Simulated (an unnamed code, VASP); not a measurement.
MgCd2Se3: VASP beside the unnamed code

The input INCAR:

```
PREC = Accurate ; ENCUT = 600
EDIFF = 1E-6 ; ISMEAR = 0
SIGMA = 0.1 ; LREAL = False
LASPH = True ; NELM = 100
ALGO = Normal ; ISIF = 3
LWAVE = False ; LCHARG = False
GGA = PE ; IBRION = 2
NSW = 90 ; EDIFFG = -0.04
```

KPOINTS

```
Automatic mesh
0
Gamma
  6 6 1
```

The input POSCAR:

```
MgCd2Se3
1.0
    4.1344372500      0.0000000000      0.0000000000
   -2.0672186300      3.5805276900      0.0000000000
    0.0000000000      0.0000000000     20.2337240500
Mg Cd Se
2 4 6
Direct
    0.6666666700      0.3333333300      0.1666511200
    0.3333333300      0.6666666700      0.3333177900
    0.6666666700      0.3333333300      0.4999844500
    0.6666666700      0.3333333300      0.8333177900
    0.3333333300      0.6666666700      0.6666511200
    0.3333333300      0.6666666700      0.9999844500
    0.6666666700      0.3333333300      0.2919688800
    0.6666666700      0.3333333300      0.6253022200
    0.6666666700      0.3333333300      0.9586355500
    0.3333333300      0.6666666700      0.1253022200
    0.3333333300      0.6666666700      0.4586355500
    0.3333333300      0.6666666700      0.7919688800
```

Input for the unnamed code:

```yaml
crystal:
  lattice:
    - [4.13443725, 0.0, 0.0]
    - [-2.06721863, 3.58052769, 0.0]
    - [0.0, 0.0, 20.23372405]
  atoms:
    - { symbol: Mg, position: [0.66666667, 0.33333333, 0.16665112] }
    - { symbol: Mg, position: [0.33333333, 0.66666667, 0.33331779] }
    - { symbol: Cd, position: [0.66666667, 0.33333333, 0.49998445] }
    - { symbol: Cd, position: [0.66666667, 0.33333333, 0.83331779] }
    - { symbol: Cd, position: [0.33333333, 0.66666667, 0.66665112] }
    - { symbol: Cd, position: [0.33333333, 0.66666667, 0.99998445] }
    - { symbol: Se, position: [0.66666667, 0.33333333, 0.29196888] }
    - { symbol: Se, position: [0.66666667, 0.33333333, 0.62530222] }
    - { symbol: Se, position: [0.66666667, 0.33333333, 0.95863555] }
    - { symbol: Se, position: [0.33333333, 0.66666667, 0.12530222] }
    - { symbol: Se, position: [0.33333333, 0.66666667, 0.45863555] }
    - { symbol: Se, position: [0.33333333, 0.66666667, 0.79196888] }
basis:
  ecutwfc: 420
kpoints:
  mp_grid: { grid: [6, 6, 1] }
hamiltonian:
  xc: pbe
scf:
  occupations: { method: gaussian, width: 0.1 }
  lower_state_search: "off"
output:
  forces: true
  stress: true
  eigenvalues: true
relax:
  adjacent_minimum: "off"
  f_tol: 0.04
  max_steps: 70
  cell: { stress_tol: 0.4 }
```

Alike in both runs: task relaxation of cell and atoms; functional PBE; k mesh 6 × 6 × 1; occupations gaussian, width 0.1 eV; no spin polarisation.

```csv
,VASP,unnamed code
version,VASP 6.6.1,unnamed code
potentials or method,"VASP PAW PBE potentials, release 64 (Mg, Cd, Se), cutoff 600 eV","scalar-relativistic, plane waves, PAW"
valence electrons in the cell,88,196
```

|  | VASP | unnamed code | unnamed code less VASP |
| --- | --- | --- | --- |
| gap on the k mesh at the Fermi level, each at its own relaxed structure (eV) | 0.90 | 0.91 | +0.009 |
| relaxed volume (Å³/atom) | 28.90 | 28.80 | -0.095 |
| relaxed length of the cell vector where the two differ most in proportion (Å) | 4.348 | 4.342 | -0.0060 |

VASP's potentials hold 88 valence electrons a cell and the unnamed code's 196, so a difference there can come from the potentials and not from the codes.

Noted on VASP's run: the volume moved by over 15 %.

How long it took:

- unnamed code: 189 s of wall time on 1 thread of an Intel Xeon at 2.5 GHz (Skylake/Cascade Lake), started by `dft run input.yaml --threads 1 --pin off --max-ram 2560MiB --backend cpu --events-out ev --progress --plain --runs-dir out`.

Each run was timed once on a shared host, so it is rough. The unnamed code's time covers its whole relaxation, of 4 steps. The unnamed code was a development build. These times show the scale of the cost.
